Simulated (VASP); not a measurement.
Write the native input for VASP 6.6.1 that does the following.

| Quantity | Value |
| --- | --- |
| Task | relaxation of cell and atoms |
| Functional | PBE |
| Potentials or basis | VASP PAW PBE potentials, release 64 (Sb, Se) |
| Cutoff | 500 eV |
| k mesh | 12 × 12 × 4 |
| Occupations | gaussian, width 0.1 eV |
| Spin | no spin polarisation |
| Dipole correction | no |
| Further INCAR settings | ALGO = Normal; EDIFF = 1e-07; IBRION = 2; EDIFFG = -0.01; NSW = 100; ISIF = 3 |

The structure of Sb3Se2 lies in POSCAR:

```
Sb3Se2
1.0
    4.1379512044      0.0000000000      0.0000000000
   -2.0689756022      3.5835708626      0.0000000000
    0.0000000000      0.0000000000      9.8049245873
Sb Se
3 2
Direct
    0.0000000000      0.0000000000      0.5000000000
    0.6666666667      0.3333333333      0.9151464287
    0.3333333333      0.6666666667      0.0848535713
    0.6666666667      0.3333333333      0.3332455691
    0.3333333333      0.6666666667      0.6667544309
```

The cell was generated, and may not be a known phase.

One way to write it, as run:

INCAR

```
SYSTEM = Sb3Se2
PREC     = Accurate       ! precision mode
ENCUT    = 500            ! plane-wave cutoff, eV
EDIFF    = 1E-7           ! SCF threshold, eV
ISMEAR   = 0              ! smearing method
SIGMA    = 0.1            ! smearing width, eV
LREAL    = .FALSE.        ! projectors in reciprocal space
LASPH    = .TRUE.         ! aspherical terms in the spheres
NELM     = 120            ! most SCF steps
ALGO     = Normal         ! electronic algorithm
ISIF     = 3              ! what is computed and relaxed
LWAVE    = .FALSE.        ! write WAVECAR
LCHARG   = .FALSE.        ! write CHGCAR
GGA      = PE             ! functional
IBRION   = 2              ! ionic algorithm
NSW      = 100            ! ionic steps
EDIFFG   = -0.01          ! ionic threshold
GGA_COMPAT= .FALSE.      
NELMIN   = 4
```

KPOINTS

```
Automatic mesh
0
G
  12 12 4
  0 0 0
```

Potentials or basis: VASP PAW PBE potentials, release 64 (Sb, Se).

Run with:

```console
$ cat potpaw_PBE.64/Sb/POTCAR potpaw_PBE.64/Se/POTCAR > POTCAR
$ mpirun -np 1 vasp_std > vasp.out
```

It gave:

```
Relaxed volume                        : 28.97 Å³/atom
Relaxed cell                          : a = 4.075 Å, b = 4.075 Å, c = 10.072 Å, α = 90.00°, β = 90.00°, γ = 120.00°
Space group after relaxing (to 0.1 Å) : P-3m1 (No. 164)
Energy gained by relaxing             : 3.0 meV/atom
Ionic steps                           : 13
Pressure after relaxing               : 0.0 GPa
Largest force after relaxing          : 0.008 eV/Å
Band gap on the k mesh                : zero (an odd number of electrons rules out a gap without spin polarisation)
```

Caveat: spin-orbit coupling is left out, which moves the levels of the heavy elements; an odd number of electrons without spin polarisation forces a metal; a magnetic or distorted state may lie lower.

Wall time 24 min on 1 thread of Oxide Virtual Turin-like Processor, on a shared host, peak memory 0.33 GiB.
